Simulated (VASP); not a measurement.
# TiH (P-3m1) in VASP: single point with PBE

Aim: the single point of TiH with PBE.

Program: VASP 6.6.1. These are calculated values, not measurements. Logs are shortened: lines on timing, memory, paths and dates and some standing lists are left out, and cuts for length are marked.

**1. The cell of the first run**

The structure is trigonal, space group P-3m1 (No. 164). The conventional cell has a = 3.260 Å, b = 3.260 Å, c = 7.731 Å, α = 90.00°, β = 90.00°, γ = 120.00°. Ti (site symmetry -3m) has 6 H at 1.63 Å within 2.2 Å. Ti (site symmetry 3m) has 3 H at 2.49 Å and 9 Ti at 2.98 to 3.26 Å within 3.3 Å. H (site symmetry 2/m) has 4 H at 1.63 Å and 2 Ti at 1.63 Å within 2.2 Å.

**2. Single point, PBE**

INCAR reads:

```
PREC = Accurate
ENCUT = 520
EDIFF = 1E-6
ISMEAR = 0
SIGMA = 0.1
LREAL = F
LASPH = T
NELM = 100
ALGO = Normal
ISIF = 2
LWAVE = F
LCHARG = T
GGA = PE
LELF = T
LVHAR = T
NBANDS = 28
```

KPOINTS reads:

```
Automatic mesh
0
Gamma
  6 6 2
```

POSCAR reads:

```
TiH
1.0
    3.2600826700      0.0000000000      0.0000000000
   -1.6300413400      2.8233144100      0.0000000000
    0.0000000000      0.0000000000      7.7310666600
Ti H
3 3
Direct
    0.0000000000      0.0000000000      0.0000000000
    0.3333333300      0.6666666700      0.7015297000
    0.6666666700      0.3333333300      0.2984703000
    0.5000000000      0.0000000000      0.0000000000
    0.0000000000      0.5000000000      0.0000000000
    0.5000000000      0.5000000000      0.0000000000
```

Potentials or basis: VASP PAW PBE potentials, release 64 (Ti_sv, H).

Run with:

```bash
$ cat potpaw_PBE.64/Ti_sv/POTCAR potpaw_PBE.64/H/POTCAR > POTCAR
$ mpirun -np 1 vasp_std > vasp.out
```

OUTCAR:

```text
PREC = Accurate
   ENCUT = 520
   EDIFF = 1E-6
   ISMEAR = 0
   LREAL = F
   LASPH = T
   NELM = 100
   ISIF = 2
   GGA = PE

 ion  position               nearest neighbor table
   1  0.000  0.000  0.000-   6 1.63   6 1.63   4 1.63   4 1.63   5 1.63   5 1.63
   2  0.333  0.667  0.702-
   3  0.667  0.333  0.298-
   4  0.500  0.000  0.000-   1 1.63   1 1.63
   5  0.000  0.500  0.000-   1 1.63   1 1.63
   6  0.500  0.500  0.000-   1 1.63   1 1.63

  LATTYP: Found a hexagonal cell.
 ALAT       =     3.2600826700
 C/A-ratio  =     2.3714327036

  Lattice vectors:

 A1 = (   3.2600826700,   0.0000000000,   0.0000000000)
 A2 = (  -1.6300413400,   2.8233144100,   0.0000000000)
 A3 = (   0.0000000000,   0.0000000000,   7.7310666600)

Analysis of symmetry for initial positions (statically):
=====================================================================
 Subroutine PRICEL returns:
 Original cell was already a primitive cell.

 Routine SETGRP: Setting up the symmetry group for a
 hexagonal supercell.

 Subroutine GETGRP returns: Found 12 space group operations
 (whereof 12 operations were pure point group operations)
 out of a pool of 24 trial point group operations.

The static configuration has the point symmetry D_3d.

Analysis of symmetry for dynamics (positions and initial velocities):
=====================================================================
 Subroutine PRICEL returns:
 Original cell was already a primitive cell.

 Routine SETGRP: Setting up the symmetry group for a
 hexagonal supercell.

 Subroutine GETGRP returns: Found 12 space group operations
 (whereof 12 operations were pure point group operations)
 out of a pool of 24 trial point group operations.

The dynamic configuration has the point symmetry D_3d.

 Subroutine INISYM returns: Found 12 space group operations
 (whereof 12 operations are pure point group operations),
 and found     1 'primitive' translations

----------------------------------------------------------------------------------------

                                     Primitive cell

  volume of cell :      71.1586

  direct lattice vectors                    reciprocal lattice vectors
     3.260082670  0.000000000  0.000000000     0.306740688  0.177096819  0.000000000
    -1.630041340  2.823314410  0.000000000     0.000000000  0.354193637  0.000000000
     0.000000000  0.000000000  7.731066660     0.000000000  0.000000000  0.129348257

  length of vectors
     3.260082670  3.260082672  7.731066660     0.354193637  0.354193637  0.129348257

  position of ions in fractional coordinates (direct lattice)
     0.000000000  0.000000000  0.000000000
     0.333333330  0.666666670  0.701529700
     0.666666670  0.333333330  0.298470300
     0.500000000  0.000000000  0.000000000
     0.000000000  0.500000000  0.000000000
     0.500000000  0.500000000  0.000000000

  ion indices of the primitive-cell ions
   primitive index   ion index
                 1           1
                 2           2
                 3           3
                 4           4
                 5           5
                 6           6

----------------------------------------------------------------------------------------

 KPOINTS: Automatic mesh

Automatic generation of k-mesh.
 Grid dimensions read from file:
 generate k-points for:    6    6    2

 Generating k-lattice:

  Cartesian coordinates                     Fractional coordinates (reciprocal lattice)
     0.051123448  0.029516137  0.000000000     0.166666667  0.000000000  0.000000000
     0.000000000  0.059032273  0.000000000     0.000000000  0.166666667  0.000000000
     0.000000000  0.000000000  0.064674129     0.000000000  0.000000000  0.500000000

  Length of vectors
     0.059032273  0.059032273  0.064674129

  Shift w.r.t. Gamma in fractional coordinates (k-lattice)
     0.000000000  0.000000000  0.000000000

 Subroutine IBZKPT returns following result:
 ===========================================

 Found     14 irreducible k-points:

 Following reciprocal coordinates:
            Coordinates               Weight
  0.000000  0.000000  0.000000      1.000000
  0.166667  0.000000  0.000000      6.000000
  0.333333  0.000000  0.000000      6.000000
  0.500000  0.000000  0.000000      3.000000
  0.166667  0.166667  0.000000      6.000000
  0.333333  0.166667  0.000000     12.000000
  0.333333  0.333333  0.000000      2.000000
  0.000000  0.000000  0.500000      1.000000
  0.166667  0.000000  0.500000      6.000000
  0.333333  0.000000  0.500000      6.000000
  0.500000  0.000000  0.500000      3.000000
  0.166667  0.166667  0.500000      6.000000
  0.333333  0.166667  0.500000     12.000000
  0.333333  0.333333  0.500000      2.000000
   k-points           NKPTS =     14   k-points in BZ     NKDIM =     14   number of bands    NBANDS=     28
   number of dos      NEDOS =    301   number of ions     NIONS =      6
   total plane-waves  NPLWV =  34560
   dimension x,y,z NGX =    24 NGY =   24 NGZ =   60
   dimension x,y,z NGXF=    48 NGYF=   48 NGZF=  120
   ions per type =               3   3
   NGX,Y,Z   is equivalent  to a cutoff of  12.24, 12.24, 12.90 a.u.
   NGXF,Y,Z  is equivalent  to a cutoff of  24.48, 24.48, 25.80 a.u.
 SYSTEM =  unknown system
   PREC   = accura    normal or accurate (medium, high low for compatibility)
   ISTART =      0    job   : 0-new  1-cont  2-samecut
   ICHARG =      2    charge: 1-file 2-atom 10-const
   ISPIN  =      1    spin polarized calculation?
   LNONCOLLINEAR =      F non collinear calculations
   LSORBIT =      F    spin-orbit coupling
   LASPH  =      T    aspherical Exc in radial PAW
   ENCUT  =  520.0 eV  38.22 Ry    6.18 a.u.   6.06  6.06 14.37*2*pi/ulx,y,z
   NELM   =    100;   NELMIN=  2; NELMDL= -5     # of ELM steps
   EDIFF  = 0.1E-05   stopping-criterion for ELM
   LREAL  =      F    real-space projection
   EDIFFG = 0.1E-04   stopping-criterion for IOM
   NSW    =      0    number of steps for IOM
   IBRION =     -1    ionic relax: 0-MD 1-quasi-New 2-CG
   NFREE  =      0    steps in history (QN), initial steepest desc. (CG)
   ISIF   =      2    stress and relaxation
   ISYM   =      2    0-nonsym 1-usesym 2-fastsym
   POTIM  = 0.5000    time-step for ionic-motion
   TEBEG  =    0.0;   TEEND  =   0.0 temperature during run
   PSTRESS=    0.0 pullay stress
   NELECT =      39.0000    total number of electrons
   NUPDOWN=      -1.0000    fix difference up-down
   EMIN   =  10.00;   EMAX   =-10.00  energy-range for DOS
   EFERMI =   0.00;   METHOD = LEGACY
   ISMEAR =     0;   SIGMA  =   0.10  broadening in eV -4-tet -1-fermi 0-gaus
   EFERMI_NEDOS =   21; number of points for ismear=-14 and -15
   IALGO  =     38    algorithm
   IMIX   =      4    mixing-type and parameters
     AMIX     =   0.40;   BMIX     =  1.00
     AMIX_MAG =   1.60;   BMIX_MAG =  1.00
  volume/ion in A,a.u.               =      11.86        80.03
  Fermi-wavevector in a.u.,A,eV,Ry     =   1.339740  2.531742 24.421151  1.794904
  Thomas-Fermi vector in A             =   2.468108
   LORBIT       =      0    0 simple, 1 ext, 2 COOP (PROOUT), +10 PAW based schemes
   GGA     = PE    functional components
   LHFCALC =     F    Hartree Fock is set to
   AEXX    =    0.0000 exact exchange contribution
   IVDW    =     0    specifies the selected vdW correction
   LEPSILON=     F    determine dielectric tensor
   LRPA    =     F    only Hartree local field effects (RPA)
 non-spin polarized calculation
 Gauss-broadening in eV      SIGMA  =   0.10
  energy-cutoff  :      520.00
  volume of cell :       71.16
 maximum number of plane-waves:      1944
   NGX = 13   NGY = 13   NGZ = 29

 number of electron      38.9999986 magnetization

 Free energy of the ion-electron system (eV)
  ---------------------------------------------------
  ext. energy  EPLUGINS =         0.00000000
  ---------------------------------------------------
  free energy    TOTEN  =       -29.64190764 eV

  energy without entropy =      -29.60231396  energy(sigma->0) =      -29.62211080

 E-fermi :   5.7641     XC(G=0): -10.5056

 val. band max:        5.7457796780   @ k =   0.3333   0.0000   0.0000
 cond. band min:       5.7658736394   @ k =   0.1667   0.1667   0.0000
 fundamental gap:      0.0200939614
 Fermi energy:         5.7641368922

 k-point     1 :       0.0000    0.0000    0.0000
  band No.  band energies     occupation
      1     -51.5189      2.00000
      2     -51.5152      2.00000
      3     -50.3332      2.00000
      4     -27.8126      2.00000
      5     -27.8011      2.00000
      6     -27.6222      2.00000
[... 20 lines left out ...]
     27       7.4499      0.00000
     28       7.4499      0.00000

 k-point     2 :       0.1667    0.0000    0.0000
  band No.  band energies     occupation
      1     -51.5140      2.00000
      2     -51.5108      2.00000
      3     -50.3247      2.00000
      4     -27.8085      2.00000
      5     -27.7937      2.00000
      6     -27.6635      2.00000
[... 20 lines left out ...]
     27       7.3839      0.00000
     28       7.9728      0.00000

 k-point     3 :       0.3333    0.0000    0.0000
  band No.  band energies     occupation
      1     -51.5039      2.00000
      2     -51.5020      2.00000
      3     -50.3076      2.00000
      4     -27.8017      2.00000
      5     -27.7809      2.00000
      6     -27.7415      2.00000
[... 20 lines left out ...]
     27       7.7215      0.00000
     28       8.5333      0.00000

 k-point     4 :       0.5000    0.0000    0.0000
  band No.  band energies     occupation
      1     -51.4987      2.00000
      2     -51.4979      2.00000
      3     -50.2991      2.00000
      4     -27.8012      2.00000
      5     -27.7826      2.00000
      6     -27.7822      2.00000
[... 268 lines left out ...]
     27       7.7288      0.00000
     28       7.9467      0.00000

 k-point    13 :       0.3333    0.1667    0.5000
  band No.  band energies     occupation
      1     -51.4987      2.00000
      2     -51.4978      2.00000
      3     -50.2991      2.00000
      4     -27.7878      2.00000
      5     -27.7836      2.00000
      6     -27.7655      2.00000
[... 20 lines left out ...]
     27       8.2362      0.00000
     28       8.4287      0.00000

 k-point    14 :       0.3333    0.3333    0.5000
  band No.  band energies     occupation
      1     -51.4959      2.00000
      2     -51.4959      2.00000
      3     -50.2948      2.00000
      4     -27.7828      2.00000
      5     -27.7828      2.00000
      6     -27.7442      2.00000
[... 20 lines left out ...]
     27       8.1081      0.00000
     28       9.5385      0.00000

------------------------ aborting loop because EDIFF is reached ----------------------------------------

  FORCE on cell =-STRESS in cart. coord.  units (eV):
  Direction    XX          YY          ZZ          XY          YZ          ZX
  --------------------------------------------------------------------------------------
  -------------------------------------------------------------------------------------
  Total        5.8480135      5.8480135     -6.6732610     -0.0000000      0.0000000     -0.0000000
  in kB      131.6714661    131.6714661   -150.2524000     -0.0000002      0.0000000     -0.0000000
  external PRESSURE =      37.6968441 kB  Pullay stress =       0.0000000 kB

 VOLUME and BASIS-vectors are now :
 -----------------------------------------------------------------------------
  energy-cutoff  :      520.00
  volume of cell :       71.16
      direct lattice vectors                 reciprocal lattice vectors
     3.260082670  0.000000000  0.000000000     0.306740688  0.177096819  0.000000000
    -1.630041340  2.823314410  0.000000000     0.000000000  0.354193637  0.000000000
     0.000000000  0.000000000  7.731066660     0.000000000  0.000000000  0.129348257

 POSITION                                       TOTAL-FORCE (eV/Angst)
 -----------------------------------------------------------------------------------
      0.00000      0.00000      0.00000         0.000000      0.000000      0.000000
     -0.00000      1.88221      5.42357         0.000000     -0.000000     -0.212383
      1.63004      0.94110      2.30749        -0.000000      0.000000      0.212383
      1.63004      0.00000      0.00000         0.000000      0.000000      0.000000
     -0.81502      1.41166      0.00000         0.000000      0.000000      0.000000
      0.81502      1.41166      0.00000         0.000000      0.000000      0.000000
 -----------------------------------------------------------------------------------
    total drift:                                0.000000     -0.000000     -0.000000

  FREE ENERGIE OF THE ION-ELECTRON SYSTEM (eV)
  ---------------------------------------------------
  free  energy   TOTEN  =       -29.6419076442 eV

  energy  without entropy=      -29.6023139566  energy(sigma->0) =      -29.62211080
```

It took 24 s on 1 thread of Intel Xeon Platinum 8488C (Sapphire Rapids), shared host; peak memory 0.18 GiB.

Results:

```yaml
Free_energy: -29.6419 eV
Pressure: 3.8 GPa
Largest_force: 0.212 eV/Å
```

Forces in eV/Å, atoms in the order of the input:
```
Ti   0.000  0.000  0.000
Ti   0.000  0.000 -0.212
Ti   0.000  0.000  0.212
H    0.000  0.000  0.000
H    0.000  0.000  0.000
H    0.000  0.000  0.000
```

Caveat: the k points lie up to 0.41 Å⁻¹ apart.
